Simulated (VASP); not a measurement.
# TaS2 in VASP: single point with PBE+D4

Aim: the single point of TaS2 with PBE+D4.

Everything below comes from runs of VASP 6.6.1. Logs are shortened: lines on timing, memory, paths and dates and some standing lists are left out, and cuts for length are marked.

### Step 1. The cell of the first run

The cell holds a slab with vacuum, 3 atoms: a = 3.259 Å, b = 3.259 Å, c = 21.320 Å, α = 90.00°, β = 90.00°, γ = 120.00°.

### Step 2. Single point, PBE+D4

Contents of INCAR:

```
SYSTEM = TaS2
ALGO = Normal ; DIPOL = 0.5 0.5 0.428
EDIFF = 1E-6 ; ENCUT = 400
GGA = PE ; GGA_COMPAT = .False.
IDIPOL = 3 ; ISIF = 2
ISMEAR = 0 ; IVDW = 13
LASPH = .True. ; LCHARG = .False.
LDIPOL = .True. ; LREAL = .False.
LWAVE = .False. ; NBANDS = 18
NELM = 120 ; NELMDL = -8
PREC = Accurate ; SIGMA = 0.04
```

Contents of KPOINTS:

```
k-points
0
Gamma
  12 12 1
  0 0 0
```

Contents of POSCAR:

```
TaS2
1.0
    3.2593666349      0.0000000000      0.0000000000
   -1.6296833174      2.8226943061      0.0000000000
    0.0000000000      0.0000000000     21.3200000000
S Ta
2 1
Direct
    0.6666666667      0.3333333333      0.3532458965
    0.6666666667      0.3333333333      0.5017606090
    0.3333333333      0.6666666667      0.4275790519
```

Potentials or basis: VASP PAW PBE potentials, release 64 (S, Ta_pv).

Started as:

```sh
cat potpaw_PBE.64/S/POTCAR potpaw_PBE.64/Ta_pv/POTCAR > POTCAR
mpirun -np 1 vasp_std > vasp.out
```

OUTCAR:

```text
SYSTEM = TaS2
   EDIFF = 1E-6
   ENCUT = 400
   GGA = PE
   ISIF = 2
   ISMEAR = 0
   IVDW = 13
   LASPH = .True.
   LREAL = .False.
   NELM = 120
   NELMDL = -8
   PREC = Accurate

 ion  position               nearest neighbor table
   1  0.667  0.333  0.353-   3 2.46   3 2.46   3 2.46
   2  0.667  0.333  0.502-   3 2.46   3 2.46   3 2.46
   3  0.333  0.667  0.428-   2 2.46   2 2.46   2 2.46   1 2.46   1 2.46   1 2.46

  LATTYP: Found a hexagonal cell.
 ALAT       =     3.2593666349
 C/A-ratio  =     6.5411481396

  Lattice vectors:

 A1 = (   3.2593666349,   0.0000000000,   0.0000000000)
 A2 = (  -1.6296833174,   2.8226943061,   0.0000000000)
 A3 = (   0.0000000000,   0.0000000000,  21.3200000000)

Analysis of symmetry for initial positions (statically):
=====================================================================
 Subroutine PRICEL returns:
 Original cell was already a primitive cell.

 Routine SETGRP: Setting up the symmetry group for a
 hexagonal supercell.

 Subroutine GETGRP returns: Found  6 space group operations
 (whereof  6 operations were pure point group operations)
 out of a pool of 24 trial point group operations.

The static configuration has the point symmetry C_3v.

Analysis of symmetry for dynamics (positions and initial velocities):
=====================================================================
 Subroutine PRICEL returns:
 Original cell was already a primitive cell.

 Routine SETGRP: Setting up the symmetry group for a
 hexagonal supercell.

 Subroutine GETGRP returns: Found  6 space group operations
 (whereof  6 operations were pure point group operations)
 out of a pool of 24 trial point group operations.

The dynamic configuration has the point symmetry C_3v.

 Subroutine INISYM returns: Found  6 space group operations
 (whereof  6 operations are pure point group operations),
 and found     1 'primitive' translations

----------------------------------------------------------------------------------------

                                     Primitive cell

  volume of cell :     196.1482

  direct lattice vectors                    reciprocal lattice vectors
     3.259366635  0.000000000  0.000000000     0.306808074  0.177135724  0.000000000
    -1.629683317  2.822694306  0.000000000     0.000000000  0.354271448  0.000000000
     0.000000000  0.000000000 21.320000000     0.000000000  0.000000000  0.046904315

  length of vectors
     3.259366635  3.259366635 21.320000000     0.354271448  0.354271448  0.046904315

  position of ions in fractional coordinates (direct lattice)
     0.666666667  0.333333333  0.353245896
     0.666666667  0.333333333  0.501760609
     0.333333333  0.666666667  0.427579052

  ion indices of the primitive-cell ions
   primitive index   ion index
                 1           1
                 2           2
                 3           3

----------------------------------------------------------------------------------------

 KPOINTS: k-points

Automatic generation of k-mesh.
 Grid dimensions read from file:
 generate k-points for:   12   12    1

 Generating k-lattice:

  Cartesian coordinates                     Fractional coordinates (reciprocal lattice)
     0.025567340  0.014761310  0.000000000     0.083333333  0.000000000  0.000000000
     0.000000000  0.029522621  0.000000000     0.000000000  0.083333333  0.000000000
     0.000000000  0.000000000  0.046904315     0.000000000  0.000000000  1.000000000

  Length of vectors
     0.029522621  0.029522621  0.046904315

  Shift w.r.t. Gamma in fractional coordinates (k-lattice)
     0.000000000  0.000000000  0.000000000

 Subroutine IBZKPT returns following result:
 ===========================================

 Found     19 irreducible k-points:

 Following reciprocal coordinates:
            Coordinates               Weight
  0.000000  0.000000  0.000000      1.000000
  0.083333  0.000000  0.000000      6.000000
  0.166667 -0.000000  0.000000      6.000000
  0.250000 -0.000000  0.000000      6.000000
  0.333333 -0.000000  0.000000      6.000000
  0.416667  0.000000  0.000000      6.000000
[... 11 lines left out ...]
  0.333333  0.250000  0.000000     12.000000
  0.333333  0.333333  0.000000      2.000000
   k-points           NKPTS =     19   k-points in BZ     NKDIM =     19   number of bands    NBANDS=     18
   number of dos      NEDOS =    301   number of ions     NIONS =      3
   total plane-waves  NPLWV =  80640
   dimension x,y,z NGX =    24 NGY =   24 NGZ =  140
   dimension x,y,z NGXF=    48 NGYF=   48 NGZF=  280
   ions per type =               2   1
   NGX,Y,Z   is equivalent  to a cutoff of  12.24, 12.24, 10.92 a.u.
   NGXF,Y,Z  is equivalent  to a cutoff of  24.48, 24.48, 21.83 a.u.
 SYSTEM =  TaS2
   PREC   = accura    normal or accurate (medium, high low for compatibility)
   ISTART =      0    job   : 0-new  1-cont  2-samecut
   ICHARG =      2    charge: 1-file 2-atom 10-const
   ISPIN  =      1    spin polarized calculation?
   LNONCOLLINEAR =      F non collinear calculations
   LSORBIT =      F    spin-orbit coupling
   LASPH  =      T    aspherical Exc in radial PAW
   ENCUT  =  400.0 eV  29.40 Ry    5.42 a.u.   5.32  5.32 34.77*2*pi/ulx,y,z
   NELM   =    120;   NELMIN=  2; NELMDL= -8     # of ELM steps
   EDIFF  = 0.1E-05   stopping-criterion for ELM
   LREAL  =      F    real-space projection
   EDIFFG = 0.1E-04   stopping-criterion for IOM
   NSW    =      0    number of steps for IOM
   IBRION =     -1    ionic relax: 0-MD 1-quasi-New 2-CG
   NFREE  =      0    steps in history (QN), initial steepest desc. (CG)
   ISIF   =      2    stress and relaxation
   ISYM   =      2    0-nonsym 1-usesym 2-fastsym
   POTIM  = 0.5000    time-step for ionic-motion
   TEBEG  =    0.0;   TEEND  =   0.0 temperature during run
   PSTRESS=    0.0 pullay stress
   NELECT =      23.0000    total number of electrons
   NUPDOWN=      -1.0000    fix difference up-down
   EMIN   =  10.00;   EMAX   =-10.00  energy-range for DOS
   EFERMI =   0.00;   METHOD = LEGACY
   ISMEAR =     0;   SIGMA  =   0.04  broadening in eV -4-tet -1-fermi 0-gaus
   EFERMI_NEDOS =   21; number of points for ismear=-14 and -15
   IALGO  =     38    algorithm
   IMIX   =      4    mixing-type and parameters
     AMIX     =   0.40;   BMIX     =  1.00
     AMIX_MAG =   1.60;   BMIX_MAG =  1.00
  volume/ion in A,a.u.               =      65.38       441.22
  Fermi-wavevector in a.u.,A,eV,Ry     =   0.801289  1.514217  8.735819  0.642065
  Thomas-Fermi vector in A             =   1.908748
   LORBIT       =      0    0 simple, 1 ext, 2 COOP (PROOUT), +10 PAW based schemes
   GGA     = PE    functional components
   LHFCALC =     F    Hartree Fock is set to
   AEXX    =    0.0000 exact exchange contribution
   IVDW    =    13    specifies the selected vdW correction
   LEPSILON=     F    determine dielectric tensor
   LRPA    =     F    only Hartree local field effects (RPA)
 non-spin polarized calculation
 Gauss-broadening in eV      SIGMA  =   0.04
  energy-cutoff  :      400.00
  volume of cell :      196.15
 maximum number of plane-waves:      3597
 NGX is ok and might be reduce to    24
   NGX = 11   NGY = 11   NGZ = 69

 dipolmoment           0.000000      0.000000      0.000021 electrons x Angstroem

 number of electron      22.9999999 magnetization

 dipolmoment           0.000000      0.000000     -0.000398 electrons x Angstroem

 Free energy of the ion-electron system (eV)
  ---------------------------------------------------
  ext. energy  EPLUGINS =         0.00000000
  ---------------------------------------------------
  free energy    TOTEN  =       -23.15798017 eV

  energy without entropy =      -23.15633748  energy(sigma->0) =      -23.15715883

 E-fermi :  -2.7838     XC(G=0):  -3.5361

 val. band max:       -2.7974090340   @ k =   0.2500  -0.0000   0.0000
 cond. band min:      -2.6644046142   @ k =   0.3333   0.1667   0.0000
 fundamental gap:      0.1330044198
 Fermi energy:        -2.7837690345

 k-point     1 :       0.0000    0.0000    0.0000
  band No.  band energies     occupation
      1     -37.1569      2.00000
      2     -36.9969      2.00000
      3     -36.9969      2.00000
      4     -16.9078      2.00000
      5     -15.3511      2.00000
      6      -8.5135      2.00000
[... 10 lines left out ...]
     17       2.2242      0.00000
     18       2.8298      0.00000

 k-point     2 :       0.0833    0.0000    0.0000
  band No.  band energies     occupation
      1     -37.1521      2.00000
      2     -37.0228      2.00000
      3     -37.0028      2.00000
      4     -16.8009      2.00000
      5     -15.3168      2.00000
      6      -8.3827      2.00000
[... 10 lines left out ...]
     17       2.6175      0.00000
     18       2.9653      0.00000

 k-point     3 :       0.1667   -0.0000    0.0000
  band No.  band energies     occupation
      1     -37.1387      2.00000
      2     -37.0929      2.00000
      3     -37.0188      2.00000
      4     -16.4981      2.00000
      5     -15.2195      2.00000
      6      -8.0275      2.00000
[... 10 lines left out ...]
     17       3.1877      0.00000
     18       3.3496      0.00000

 k-point     4 :       0.2500   -0.0000    0.0000
  band No.  band energies     occupation
      1     -37.1871      2.00000
      2     -37.1203      2.00000
      3     -37.0406      2.00000
      4     -16.0533      2.00000
      5     -15.0775      2.00000
      6      -7.6468      2.00000
[... 270 lines left out ...]
      4     -15.0099      2.00000
      5     -14.7310      2.00000
      6      -7.8413      2.00000
[... 10 lines left out ...]
     17       4.4964      0.00000
     18       5.4459      0.00000

 k-point    18 :       0.3333    0.2500    0.0000
  band No.  band energies     occupation
      1     -37.3065      2.00000
      2     -37.1928      2.00000
      3     -37.0766      2.00000
      4     -14.7888      2.00000
      5     -14.6532      2.00000
      6      -7.8091      2.00000
[... 10 lines left out ...]
     17       4.0563      0.00000
     18       5.3245      0.00000

 k-point    19 :       0.3333    0.3333    0.0000
  band No.  band energies     occupation
      1     -37.2779      2.00000
      2     -37.2370      2.00000
      3     -37.0742      2.00000
      4     -14.7084      2.00000
      5     -14.6202      2.00000
      6      -7.8403      2.00000
[... 10 lines left out ...]
     17       4.3298      0.00000
     18       4.7487      0.00000

------------------------ aborting loop because EDIFF is reached ----------------------------------------

 vacuum level on the upper side and lower side of the slab       (xc-potential included)        -0.229        -0.222

  DFT-D4 for vdW energy calculation

  Edisp (eV):   -0.74674

  FORCE on cell =-STRESS in cart. coord.  units (eV):
  Direction    XX          YY          ZZ          XY          YZ          ZX
  --------------------------------------------------------------------------------------
  -------------------------------------------------------------------------------------
  Total       1.75891     1.75891     0.00140     0.00000     0.00000    -0.00000
  in kB      14.36710    14.36710     0.01145     0.00000     0.00000    -0.00000
  external pressure =        9.58 kB  Pullay stress =        0.00 kB

 VOLUME and BASIS-vectors are now :
 -----------------------------------------------------------------------------
  energy-cutoff  :      400.00
  volume of cell :      196.15
      direct lattice vectors                 reciprocal lattice vectors
     3.259366635  0.000000000  0.000000000     0.306808074  0.177135724  0.000000000
    -1.629683317  2.822694306  0.000000000     0.000000000  0.354271448  0.000000000
     0.000000000  0.000000000 21.320000000     0.000000000  0.000000000  0.046904315

 POSITION                                       TOTAL-FORCE (eV/Angst)
 -----------------------------------------------------------------------------------
      1.62968      0.94090      7.53120        -0.000000      0.000000      0.014161
      1.62968      0.94090     10.69754        -0.000000      0.000000      0.026080
     -0.00000      1.88180      9.11599         0.000000     -0.000000     -0.040241
 -----------------------------------------------------------------------------------
    total drift:                               -0.000000      0.000000      0.000602

  FREE ENERGIE OF THE ION-ELECTRON SYSTEM (eV)
  ---------------------------------------------------
  free  energy   TOTEN  =       -23.9047233557 eV

  energy  without entropy=      -23.9030806734  energy(sigma->0) =      -23.90390201

 vacuum level on the upper side and lower side of the slab         2.904         2.910
```

It took 92 s on 1 thread of Intel Xeon 8481C, shared host; peak memory 0.26 GiB.

Results:

| Quantity | Value |
| --- | --- |
| Free energy | -23.9047 eV |
| Largest force | 0.040 eV/Å |
| Band gap on the k mesh | zero (an odd number of electrons rules out a gap without spin polarisation) |
| Dispersion energy per atom | -0.249 eV |

Forces on the atoms (eV/Å):
```
S    0.000  0.000  0.014
S    0.000  0.000  0.026
Ta   0.000  0.000 -0.040
```

Levels at points of the mesh, in eV from the Fermi level:
```
           k point  band 7  band 8  band 9  band 10  band 11  band 12  band 13  band 14  band 15  band 16
(0.00, 0.00, 0.00)   -2.22   -2.22   -1.70    -1.06    -1.06     0.88     3.50     3.50     3.51     3.51
(0.50, 0.00, 0.00)   -4.52   -3.83   -2.79    -1.67    -1.01    -0.27     4.02     4.34     4.60     5.47
```

Caveat: spin-orbit coupling is left out, which moves the levels of the heavy elements; an odd number of electrons without spin polarisation forces a metal; a magnetic or distorted state may lie lower.

The gap in the log of VASP goes by the Fermi energy; the results here count the filled bands.